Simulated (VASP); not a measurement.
# Al: single point with PBEsol

The system is Al.

```
CELL_PARAMETERS angstrom
3.75438 0.00000 0.00000
0.00000 3.75438 0.00000
0.00000 0.00000 3.75438
ATOMIC_POSITIONS crystal
Al 0.50000 0.50000 0.50000
```

This isn't the form of Al at room conditions, which is fcc.

```json
{
 "Program": "VASP 6.6.1",
 "Task": "single point",
 "Functional": "PBEsol",
 "Potentials or basis": "VASP PAW PBE potentials, release 64 (Al)",
 "Cutoff": "500 eV",
 "k mesh": "6 × 6 × 6",
 "Occupations": "gaussian, width 0.1 eV",
 "Spin": "no spin polarisation"
}
```

```yaml
Pressure: -5.7 GPa
Band_gap_on_the_k_mesh: zero (an odd number of electrons rules out a gap without spin polarisation)
```

Levels at points of the mesh, in eV from the Fermi level:
| k point | band 1 | band 2 | band 3 | band 4 |
| --- | --- | --- | --- | --- |
| (0.00, 0.00, 0.00) | -5.80 | 3.82 | 3.82 | 3.82 |
| (0.50, 0.00, 0.00) | -4.37 | -1.49 | 4.80 | 4.80 |
| (0.50, 0.50, 0.00) | -2.94 | -0.15 | -0.15 | 3.03 |
| (0.50, 0.50, 0.50) | -1.46 | 1.03 | 1.03 | 1.03 |

Wall time 4.9 s on 1 thread of Intel Xeon 8481C, with other jobs on the host, peak memory 0.14 GiB.

Caveat: the cell stands under tension; the PAW data sets were made with another functional, which shifts forces and pressure a little.
